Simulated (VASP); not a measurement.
N, 2 atoms in the cell. Symmetry: P6_3/mmc, No. 194, hexagonal system. Conventional cell: a = 3.683 Å, b = 3.683 Å, c = 5.713 Å, α = 90.00°, β = 90.00°, γ = 120.00°. N (site symmetry -6m2) has 12 N at 3.56 to 3.68 Å within 4.7 Å.  This cell differs from its parent crystal: strain +0.015 along x and y, -0.030 along z.

- Program: VASP 6.6.1
- Task: single point
- Functional: LDA
- Potentials or basis: VASP PAW LDA potentials, release 64 (N)
- Cutoff: 520 eV
- k mesh: 12 × 12 × 6
- Occupations: gaussian, width 0.05 eV
- Spin: collinear spin, ferromagnetic start
- Starting moments: [3.18, 3.18] μB
- Dipole correction: no
- Further INCAR settings: ALGO = Normal; EDIFF = 1e-07; NBANDS = 16

Potentials or basis: VASP PAW LDA potentials, release 64 (N).

Command:

```console
$ cat potpaw_LDA.64/N/POTCAR > POTCAR
$ mpirun -np 1 vasp_std > vasp.out
```

Hardware: 1 thread of AMD EPYC 7R43 64-Core Processor (Zen 3) (shared host).

Question: Estimate the wall time of this run.

Answer: Run time: 2.7 min on 1 thread of AMD EPYC 7R43 64-Core Processor (Zen 3), on a shared host, peak memory 0.19 GiB. Counts: scf iterations 14, k points 76.
